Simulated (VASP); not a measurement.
Runs of VASP 6.6.1 on SiNi3. The structure is that of space group Pm-3m (No. 221), or close to it. The cells are those of the table. 

```tsv
level	cell	cutoff (eV)	smearing	gap on the mesh (eV)	pressure (GPa)	moment (μB)
r2SCAN	a = 3.589 Å, 4 atoms	760	fermi-dirac 0.05 eV	none	-20.1	0.00
PBE	a = 3.542 Å, 4 atoms	690	gaussian 0.013 eV	none	(b)	0.00
PBE+D4	a = 3.470 Å, 4 atoms	690	fermi-dirac 0.05 eV	none	-0.8	0.00
PBEsol+D3(BJ)	a = 3.427 Å, 4 atoms	690	fermi-dirac 0.05 eV	none	(a)	0.00
PBE	a = 3.542 Å, 4 atoms	690	fermi-dirac 0.05 eV	none	-6.7	0.00
```

Alike in all rows: task single point; potentials or basis VASP PAW PBE potentials, release 64 (Ni_sv_GW, Si); spin collinear, ferromagnetic start; k mesh 8 × 8 × 8.

Problem. Estimate the missing entries.

Solution. (a) -0.7; (b) -6.9.

Caveats: the moments typed at the start vanished in this run; the cell stands under tension (at least some runs); the PAW data sets were made with another functional, which shifts forces and pressure a little (at least some runs).

A gap of «none» marks levels without a gap at the run's occupations.

Wall times with 4 atoms in the input: PBEsol+D3(BJ) single point, 2.1 min; PBE+D4 single point, 2.6 min; PBE single point (2 runs), 3.9 to 6.4 min each; r2SCAN single point, 5.8 min. They ran on one MPI rank of various Intel Xeon processors. Each time covers all that its run computed. The hosts were shared with other jobs.
